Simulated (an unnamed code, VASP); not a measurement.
**SnO2 in VASP and in the unnamed code**

```
Sn O
1.0
    -2.00007    2.00007    5.12368
     2.00007   -2.00007    5.12368
     2.00007    2.00007   -5.12368
Sn O
2 4
Direct
  0.75000 0.25000 0.50000
  0.00000 0.00000 0.00000
  0.79706 0.79706 0.00000
  0.95294 0.45294 0.50000
  0.20294 0.20294 0.00000
  0.54706 0.04706 0.50000
```

Alike in both runs: functional PBEsol; k mesh 10 × 10 × 10; occupations gaussian, width 0.02 eV; no spin polarisation.

The unnamed code relaxed the structure, and its values are those at the end. VASP's run is a single point on that final structure, the one shown.

|  | VASP | unnamed code |
| --- | --- | --- |
| version | VASP 6.6.1 | unnamed code |
| potentials or method | VASP PAW PBE potentials, release 64 (Sn_d, O) | scalar-relativistic, plane waves, PAW |
| plane-wave cutoff (eV) | 600 | 420 |
| valence electrons in the cell | 52 | 52 |

The unnamed code gave:

- gap on the k mesh at the Fermi level (eV): 1.59
- least direct gap on the mesh (eV): 1.96
- pressure (GPa): 0.9
- rms of the force components (eV/Å): 0.000

Question: Estimate VASP's values.

Answer: gap on the k mesh at the Fermi level (eV): 1.58; least direct gap on the mesh (eV): 1.96; pressure (GPa): 1.4; rms of the force components (eV/Å): 0.012.

VASP's potentials were made for PBE, not for PBEsol. The unnamed code's warnings: stress scf threshold loose.

How long it took:

- unnamed code: 66 s of wall time on 1 thread of an Arm Neoverse N1, started by `dft run input.yaml --threads 1 --pin off --max-ram 2560MiB --backend cpu --events-out ev --progress --plain --runs-dir out`.

Each time is that of a single run on a shared host, so it is rough. The unnamed code's time covers its whole relaxation, of 3 steps. The unnamed code was a development build.
